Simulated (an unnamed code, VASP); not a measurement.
## Two plane-wave programs on WS2

```xyz
3
Lattice="3.1596 0.0000 0.0000 -1.5798 2.7363 0.0000 0.0000 0.0000 23.8038" Properties=species:S:1:pos:R:3 pbc="T T T"
W     0.0000    0.0000    6.0759
S     0.0000    1.8242    7.6519
S     0.0000    1.8242    4.5000
```

Alike in both runs: task single point; functional PBE; dispersion D3(BJ); k mesh 9 × 9 × 1; occupations gaussian, width 0.05 eV; no spin polarisation.

```csv
,VASP,unnamed code
version,VASP 6.6.1,unnamed code
potentials or method,"VASP PAW PBE potentials, release 64 (W_sv, S), cutoff 400 eV","scalar-relativistic, plane waves, PAW"
valence electrons in the cell,26,26
```

|  | VASP | unnamed code | unnamed code less VASP |
| --- | --- | --- | --- |
| gap on the k mesh at the Fermi level (eV) | 1.92 | 1.92 | -0.003 |
| least direct gap on the mesh (eV) | 1.92 | 1.92 | -0.003 |

Spin-orbit coupling is off throughout.

How long it took:

|  | VASP | unnamed code |
| --- | --- | --- |
| wall time | not given | 8.9 s |
| run on | 1 core | 1 thread |
| processor | AMD EPYC 7R43 (Zen 3) | Arm Neoverse N1 |
| launch command | `mpirun -np 1 vasp_std > vasp.out` | `dft run input.yaml --threads 1 --pin off --max-ram 3072MiB --backend cpu --events-out ev --progress --plain --runs-dir out` |

Each run was timed once on a shared host, so it is rough. A run may also have computed things that aren't shown. The unnamed code was a development build. These times show the scale of the cost.
